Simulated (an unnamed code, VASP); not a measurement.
## Be3S5: VASP beside the unnamed code

```xyz
8
Lattice="-1.7901 1.7901 10.8488 1.7901 -1.7901 10.8488 1.7901 1.7901 -10.8488" Properties=species:S:1:pos:R:3 pbc="T T T"
Be    0.0000    0.0000    6.6484
Be    0.0000    0.0000   15.0492
Be    0.0000    0.0000    0.0000
S     1.7901    0.0000    9.7607
S     1.7901    0.0000    7.7059
S     0.0000    1.7901    5.4244
S     1.7901    0.0000    1.0882
S     1.7901    0.0000    3.1429
```

Alike in both runs: functional PBE; k mesh 14 × 14 × 14; occupations gaussian, width 0.02 eV; no spin polarisation.

The unnamed code relaxed the structure, and its values are those at the end. VASP's run is a single point on that final structure, the one shown.

|  | VASP | unnamed code |
| --- | --- | --- |
| version | VASP 6.6.1 | unnamed code |
| potentials or method | VASP PAW PBE potentials, release 64 (Be, S) | scalar-relativistic, plane waves, PAW |
| plane-wave cutoff (eV) | 520 | 420 |
| valence electrons in the cell | 36 | 36 |

VASP gave:

```
gap on the k mesh at the Fermi level (eV) : 0.43
least direct gap on the mesh (eV)         : 0.68
pressure (GPa)                            : -0.2
rms of the force components (eV/Å)        : 0.049
```

Question: Estimate the unnamed code's values.

Answer: gap on the k mesh at the Fermi level (eV): 0.40; least direct gap on the mesh (eV): 0.65; pressure (GPa): 0.0; rms of the force components (eV/Å): 0.001.

The functional is the same, so the differences come from potentials, cutoffs and numerics.

How long it took:

- unnamed code: 7.5 min of wall time on 1 thread of an Intel Xeon at 2.5 GHz (Skylake/Cascade Lake), started by `dft run input.yaml --threads 1 --pin off --max-ram 2560MiB --backend cpu --events-out ev --progress --plain --runs-dir out`.

Each time is that of a single run on a shared host, so it is rough. The unnamed code's time covers its whole relaxation, of 3 steps. The unnamed code was a development build. These times show the scale of the cost.
